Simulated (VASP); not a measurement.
# HfB3Ir (P3m1) in VASP: single point with PBE

Aim: the single point of HfB3Ir with PBE.

Program: VASP 6.6.1. These are calculated values, not measurements. Logs are shortened: lines on timing, memory, paths and dates and some standing lists are left out, and cuts for length are marked.

**1. The cell of the first run**

Symmetry: P3m1, No. 156, trigonal system. The conventional cell has a = 3.786 Å, b = 3.786 Å, c = 4.538 Å, α = 90.00°, β = 90.00°, γ = 120.00°. Within 2.4 Å of Hf (site symmetry 3m) lie 1 Ir at 1.80 Å. B (site symmetry m) has 2 B at 1.18 Å within 1.6 Å. Within 2.4 Å of Ir (site symmetry 3m) lie 1 Hf at 1.80 Å and 6 B at 1.94 Å.

The cell was generated, and may not be a known phase.

**2. Single point, PBE**

Input file INCAR:

```
  PREC = Accurate
  ENCUT = 500
  EDIFF = 1E-6
  ISMEAR = 0
  SIGMA = 0.1
  LREAL = F
  LASPH = T
  NELM = 120
  ALGO = Normal
  ISIF = 2
  LWAVE = F
  LCHARG = F
  GGA = PE
  NBANDS = 22
  GGA_COMPAT = F
```

Input file KPOINTS:

```
regular mesh
0
Gamma
  6 6 4
```

Input file POSCAR:

```
HfB3Ir
1.0
    3.7855900400      0.0000000000      0.0000000000
   -1.8927950200      3.2784171500      0.0000000000
    0.0000000000      0.0000000000      4.5381229600
Hf B Ir
1 3 1
Direct
    0.0000000000      0.0000000000      0.9342712500
    0.4374767700      0.5625232300      0.2917829800
    0.4374767700      0.8749535400      0.2917829800
    0.1250464600      0.5625232300      0.2917829800
    0.0000000000      0.0000000000      0.3306023700
```

Potentials or basis: VASP PAW PBE potentials, release 64 (Hf_pv, B, Ir).

On the command line:

```sh
$ cat potpaw_PBE.64/Hf_pv/POTCAR potpaw_PBE.64/B/POTCAR potpaw_PBE.64/Ir/POTCAR > POTCAR
$ mpirun -np 1 vasp_std > vasp.out
```

OUTCAR:

```text
PREC = Accurate
   ENCUT = 500
   EDIFF = 1E-6
   ISMEAR = 0
   LREAL = F
   LASPH = T
   NELM = 120
   ISIF = 2
   GGA = PE

 ion  position               nearest neighbor table
   1  0.000  0.000  0.934-   5 1.80   3 2.53   3 2.53   2 2.53   4 2.53   4 2.53   2 2.53   5 2.74

   2  0.437  0.563  0.292-   4 1.18   3 1.18   5 1.94   5 1.94   1 2.53   1 2.53
   3  0.437  0.875  0.292-   2 1.18   4 1.18   5 1.94   5 1.94   1 2.53   1 2.53
   4  0.125  0.563  0.292-   2 1.18   3 1.18   5 1.94   5 1.94   1 2.53   1 2.53
   5  0.000  0.000  0.331-   1 1.80   3 1.94   3 1.94   2 1.94   4 1.94   4 1.94   2 1.94   1 2.74

 -----------------------------------------------------------------------------
|                                                                             |
|           W    W    AA    RRRRR   N    N  II  N    N   GGGG   !!!           |
|           W    W   A  A   R    R  NN   N  II  NN   N  G    G  !!!           |
|           W    W  A    A  R    R  N N  N  II  N N  N  G       !!!           |
|           W WW W  AAAAAA  RRRRR   N  N N  II  N  N N  G  GGG   !            |
|           WW  WW  A    A  R   R   N   NN  II  N   NN  G    G                |
|           W    W  A    A  R    R  N    N  II  N    N   GGGG   !!!           |
|                                                                             |
|     The distance between some ions is very small. Please check the          |
|     nearest-neighbor list in the OUTCAR file.                               |
|     I HOPE YOU KNOW WHAT YOU ARE DOING!                                     |
|                                                                             |
 -----------------------------------------------------------------------------

  LATTYP: Found a hexagonal cell.
 ALAT       =     3.7855900400
 C/A-ratio  =     1.1987888049

  Lattice vectors:

 A1 = (   3.7855900400,   0.0000000000,   0.0000000000)
 A2 = (  -1.8927950200,   3.2784171500,   0.0000000000)
 A3 = (   0.0000000000,   0.0000000000,   4.5381229600)

Analysis of symmetry for initial positions (statically):
=====================================================================
 Subroutine PRICEL returns:
 Original cell was already a primitive cell.

 Routine SETGRP: Setting up the symmetry group for a
 hexagonal supercell.

 Subroutine GETGRP returns: Found  6 space group operations
 (whereof  6 operations were pure point group operations)
 out of a pool of 24 trial point group operations.

The static configuration has the point symmetry C_3v.

Analysis of symmetry for dynamics (positions and initial velocities):
=====================================================================
 Subroutine PRICEL returns:
 Original cell was already a primitive cell.

 Routine SETGRP: Setting up the symmetry group for a
 hexagonal supercell.

 Subroutine GETGRP returns: Found  6 space group operations
 (whereof  6 operations were pure point group operations)
 out of a pool of 24 trial point group operations.

The dynamic configuration has the point symmetry C_3v.

 Subroutine INISYM returns: Found  6 space group operations
 (whereof  6 operations are pure point group operations),
 and found     1 'primitive' translations

----------------------------------------------------------------------------------------

                                     Primitive cell

  volume of cell :      56.3215

  direct lattice vectors                    reciprocal lattice vectors
     3.785590040  0.000000000  0.000000000     0.264159613  0.152512623  0.000000000
    -1.892795020  3.278417150  0.000000000     0.000000000  0.305025247  0.000000000
     0.000000000  0.000000000  4.538122960     0.000000000  0.000000000  0.220355422

  length of vectors
     3.785590040  3.785590046  4.538122960     0.305025247  0.305025247  0.220355422

  position of ions in fractional coordinates (direct lattice)
     0.000000000  0.000000000  0.934271250
     0.437476770  0.562523230  0.291782980
     0.437476770  0.874953540  0.291782980
     0.125046460  0.562523230  0.291782980
     0.000000000  0.000000000  0.330602370

  ion indices of the primitive-cell ions
   primitive index   ion index
                 1           1
                 2           2
                 3           3
                 4           4
                 5           5

----------------------------------------------------------------------------------------

 KPOINTS: regular mesh

Automatic generation of k-mesh.
 Grid dimensions read from file:
 generate k-points for:    6    6    4

 Generating k-lattice:

  Cartesian coordinates                     Fractional coordinates (reciprocal lattice)
     0.044026602  0.025418771  0.000000000     0.166666667 -0.000000000  0.000000000
     0.000000000  0.050837541  0.000000000     0.000000000  0.166666667  0.000000000
     0.000000000  0.000000000  0.055088856     0.000000000  0.000000000  0.250000000

  Length of vectors
     0.050837541  0.050837541  0.055088856

  Shift w.r.t. Gamma in fractional coordinates (k-lattice)
     0.000000000  0.000000000  0.000000000

 Subroutine IBZKPT returns following result:
 ===========================================

 Found     24 irreducible k-points:

 Following reciprocal coordinates:
            Coordinates               Weight
  0.000000  0.000000  0.000000      1.000000
  0.166667 -0.000000  0.000000      6.000000
  0.333333 -0.000000  0.000000      6.000000
  0.500000 -0.000000  0.000000      3.000000
  0.166667  0.166667  0.000000      6.000000
  0.333333  0.166667  0.000000     12.000000
[... 16 lines left out ...]
  0.333333  0.166667  0.500000     12.000000
  0.333333  0.333333  0.500000      2.000000
   k-points           NKPTS =     24   k-points in BZ     NKDIM =     24   number of bands    NBANDS=     22
   number of dos      NEDOS =    301   number of ions     NIONS =      5
   total plane-waves  NPLWV =  28224
   dimension x,y,z NGX =    28 NGY =   28 NGZ =   36
   dimension x,y,z NGXF=    56 NGYF=   56 NGZF=   72
   ions per type =               1   3   1
   NGX,Y,Z   is equivalent  to a cutoff of  12.30, 12.30, 13.19 a.u.
   NGXF,Y,Z  is equivalent  to a cutoff of  24.59, 24.59, 26.38 a.u.
 SYSTEM =  unknown system
   PREC   = accura    normal or accurate (medium, high low for compatibility)
   ISTART =      0    job   : 0-new  1-cont  2-samecut
   ICHARG =      2    charge: 1-file 2-atom 10-const
   ISPIN  =      1    spin polarized calculation?
   LNONCOLLINEAR =      F non collinear calculations
   LSORBIT =      F    spin-orbit coupling
   LASPH  =      T    aspherical Exc in radial PAW
   ENCUT  =  500.0 eV  36.75 Ry    6.06 a.u.   6.90  6.90  8.27*2*pi/ulx,y,z
   NELM   =    120;   NELMIN=  2; NELMDL= -5     # of ELM steps
   EDIFF  = 0.1E-05   stopping-criterion for ELM
   LREAL  =      F    real-space projection
   EDIFFG = 0.1E-04   stopping-criterion for IOM
   NSW    =      0    number of steps for IOM
   IBRION =     -1    ionic relax: 0-MD 1-quasi-New 2-CG
   NFREE  =      0    steps in history (QN), initial steepest desc. (CG)
   ISIF   =      2    stress and relaxation
   ISYM   =      2    0-nonsym 1-usesym 2-fastsym
   POTIM  = 0.5000    time-step for ionic-motion
   TEBEG  =    0.0;   TEEND  =   0.0 temperature during run
   PSTRESS=    0.0 pullay stress
   NELECT =      28.0000    total number of electrons
   NUPDOWN=      -1.0000    fix difference up-down
   EMIN   =  10.00;   EMAX   =-10.00  energy-range for DOS
   EFERMI =   0.00;   METHOD = LEGACY
   ISMEAR =     0;   SIGMA  =   0.10  broadening in eV -4-tet -1-fermi 0-gaus
   EFERMI_NEDOS =   21; number of points for ismear=-14 and -15
   IALGO  =     38    algorithm
   IMIX   =      4    mixing-type and parameters
     AMIX     =   0.40;   BMIX     =  1.00
     AMIX_MAG =   1.60;   BMIX_MAG =  1.00
  volume/ion in A,a.u.               =      11.26        76.02
  Fermi-wavevector in a.u.,A,eV,Ry     =   1.296889  2.450765 22.883927  1.681921
  Thomas-Fermi vector in A             =   2.428317
   LORBIT       =      0    0 simple, 1 ext, 2 COOP (PROOUT), +10 PAW based schemes
   GGA     = PE    functional components
   LHFCALC =     F    Hartree Fock is set to
   AEXX    =    0.0000 exact exchange contribution
   IVDW    =     0    specifies the selected vdW correction
   LEPSILON=     F    determine dielectric tensor
   LRPA    =     F    only Hartree local field effects (RPA)
 non-spin polarized calculation
 Gauss-broadening in eV      SIGMA  =   0.10
  energy-cutoff  :      500.00
  volume of cell :       56.32
 maximum number of plane-waves:      1443
   NGX = 13   NGY = 13   NGZ = 17

 number of electron      27.9999999 magnetization

 Free energy of the ion-electron system (eV)
  ---------------------------------------------------
  ext. energy  EPLUGINS =         0.00000000
  ---------------------------------------------------
  free energy    TOTEN  =       -15.66849947 eV

  energy without entropy =      -15.66285258  energy(sigma->0) =      -15.66567603

 E-fermi :   7.1200     XC(G=0): -11.6004

 val. band max:        7.0647611125   @ k =   0.3333   0.3333   0.2500
 cond. band min:       7.1475117913   @ k =   0.0000   0.0000   0.2500
 fundamental gap:      0.0827506787
 Fermi energy:         7.1200292357

 k-point     1 :       0.0000    0.0000    0.0000
  band No.  band energies     occupation
      1     -25.3804      2.00000
      2     -24.3775      2.00000
      3     -24.3775      2.00000
      4      -8.5985      2.00000
      5      -2.5334      2.00000
      6      -2.5334      2.00000
[... 14 lines left out ...]
     21      13.6565      0.00000
     22      14.7248      0.00000

 k-point     2 :       0.1667   -0.0000    0.0000
  band No.  band energies     occupation
      1     -25.3775      2.00000
      2     -24.4051      2.00000
      3     -24.3842      2.00000
      4      -8.3912      2.00000
      5      -3.3109      2.00000
      6      -2.4177      2.00000
[... 14 lines left out ...]
     21      14.0800      0.00000
     22      14.3357      0.00000
[... 523 lines left out ...]
     21      12.5827      0.00000
     22      13.7283      0.00000

 k-point    24 :       0.3333    0.3333    0.5000
  band No.  band energies     occupation
      1     -25.6478      2.00000
      2     -24.4715      2.00000
      3     -24.4633      2.00000
      4      -7.6208      2.00000
      5      -3.6943      2.00000
      6      -2.0937      2.00000
[... 14 lines left out ...]
     21      12.4290      0.00000
     22      14.0471      0.00000

------------------------ aborting loop because EDIFF is reached ----------------------------------------

  FORCE on cell =-STRESS in cart. coord.  units (eV):
  Direction    XX          YY          ZZ          XY          YZ          ZX
  --------------------------------------------------------------------------------------
  -------------------------------------------------------------------------------------
  Total       67.0490052     67.0490055     67.2840972      0.0000000      0.0000000      0.0000000
  in kB     1907.3433028   1907.3433110   1914.0309658      0.0000000      0.0000000      0.0000000
  external PRESSURE =    1909.5725265 kB  Pullay stress =       0.0000000 kB

 VOLUME and BASIS-vectors are now :
 -----------------------------------------------------------------------------
  energy-cutoff  :      500.00
  volume of cell :       56.32
      direct lattice vectors                 reciprocal lattice vectors
     3.785590040  0.000000000  0.000000000     0.264159613  0.152512623  0.000000000
    -1.892795020  3.278417150  0.000000000     0.000000000  0.305025247  0.000000000
     0.000000000  0.000000000  4.538122960     0.000000000  0.000000000  0.220355422

 POSITION                                       TOTAL-FORCE (eV/Angst)
 -----------------------------------------------------------------------------------
      0.00000      0.00000      4.23984         0.000000     -0.000000    -33.944333
      0.59137      1.84419      1.32415        30.766519    -17.763058      0.470901
      0.00000      2.86846      1.32415         0.000000     35.526116      0.470901
     -0.59137      1.84419      1.32415       -30.766519    -17.763058      0.470901
      0.00000      0.00000      1.50031        -0.000000     -0.000000     32.531630
 -----------------------------------------------------------------------------------
    total drift:                                0.000000     -0.000000      0.001301

  FREE ENERGIE OF THE ION-ELECTRON SYSTEM (eV)
  ---------------------------------------------------
  free  energy   TOTEN  =       -15.6684994738 eV

  energy  without entropy=      -15.6628525792  energy(sigma->0) =      -15.66567603
```

It took 22 s on 1 thread of Intel Xeon (Emerald Rapids), shared host; peak memory 0.19 GiB.

What came out:

| Item | Value |
| --- | --- |
| Free energy | -15.6685 eV |
| Pressure | 191.0 GPa |
| Largest force | 35.529 eV/Å |
| Band gap on the k mesh | zero (bands 14 and 15 overlap by 1.01 eV) |

Forces in eV/Å, atoms in the order of the input:
```
Hf    0.000   0.000 -33.944
B    30.767 -17.763   0.471
B     0.000  35.526   0.471
B   -30.767 -17.763   0.471
Ir    0.000   0.000  32.532
```

Stress tensor (GPa, compression positive):
```
190.73   0.00   0.00
  0.00 190.73   0.00
  0.00   0.00 191.40
```

Levels at points of the mesh, in eV from the Fermi level:
| k point | band 11 | band 12 | band 13 | band 14 | band 15 | band 16 | band 17 | band 18 |
| --- | --- | --- | --- | --- | --- | --- | --- | --- |
| (0.00, 0.00, 0.00) | -6.52 | -1.92 | -1.92 | -1.35 | 0.35 | 0.35 | 6.08 | 6.08 |
| (0.50, 0.00, 0.00) | -4.39 | -3.49 | -2.78 | -0.21 | 1.93 | 3.11 | 3.16 | 3.88 |
| (0.00, 0.00, 0.50) | -2.26 | -1.94 | -1.94 | -0.26 | -0.26 | 0.41 | 1.33 | 3.52 |
| (0.50, 0.00, 0.50) | -3.49 | -2.78 | -1.66 | -1.22 | 1.25 | 2.01 | 2.74 | 3.03 |

Caveat: atoms lie so close that the PAW spheres overlap strongly, which falsifies energies and pressures; the cell stands under pressure; spin-orbit coupling is left out, which moves the levels of the heavy elements; forces of over 1 eV/Å act on the atoms, so gaps and moduli don't describe the material at rest.

The gap in the log of VASP goes by the Fermi energy; the results here count the filled bands.